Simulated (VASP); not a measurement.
Here is a VASP 6.6.1 calculation.

The input INCAR:

```
SYSTEM = AlGa3Sb2
  PREC = Accurate
  ENCUT = 500
  EDIFF = 1E-6
  ISMEAR = 0
  SIGMA = 0.2
  LREAL = .FALSE.
  LASPH = .TRUE.
  NELM = 120
  ALGO = Normal
  ISIF = 2
  LWAVE = .FALSE.
  LCHARG = .FALSE.
  GGA = PE
  NBANDS = 35
  GGA_COMPAT = .FALSE.
```

KPOINTS

```
regular mesh
0
G
  4 4 2
  0 0 0
```

The input POSCAR:

```
AlGa3Sb2
1.0
    4.3117002087      0.0000000000      0.0000000000
   -2.1558501043      3.7340419142      0.0000000000
    0.0000000000      0.0000000000      8.7878714195
Al Ga Sb
1 3 2
Direct
    0.0000000000      0.0000000000      0.5827565432
    0.6666666667      0.3333333333      0.4290261155
    0.6666666667      0.3333333333      0.0866114319
    0.0000000000      0.0000000000      0.9284433646
    0.3333333333      0.6666666667      0.7306217906
    0.3333333333      0.6666666667      0.2425407742
```

Potentials or basis: VASP PAW PBE potentials, release 64 (Al, Ga_d, Sb).

Command:

```console
$ cat potpaw_PBE.64/Al/POTCAR potpaw_PBE.64/Ga_d/POTCAR potpaw_PBE.64/Sb/POTCAR > POTCAR
$ mpirun -np 1 vasp_std > vasp.out
```

(1) What does it give for the pressure?

(2) Estimate the band gap on the k mesh.

## Answers

(1) 0.1 GPa.

(2) zero (bands 26 and 27 overlap by 2.31 eV).

Caveat: the k points lie up to 0.42 Å⁻¹ apart, too coarse for converged energies and pressures of a metal; spin-orbit coupling is left out, which moves the levels of the heavy elements.

Cost: the PBE single point behind this (6 atoms in its input) needed 36 s of wall time on one MPI rank of Intel Xeon 8481C. The host was shared, so the time is rough.
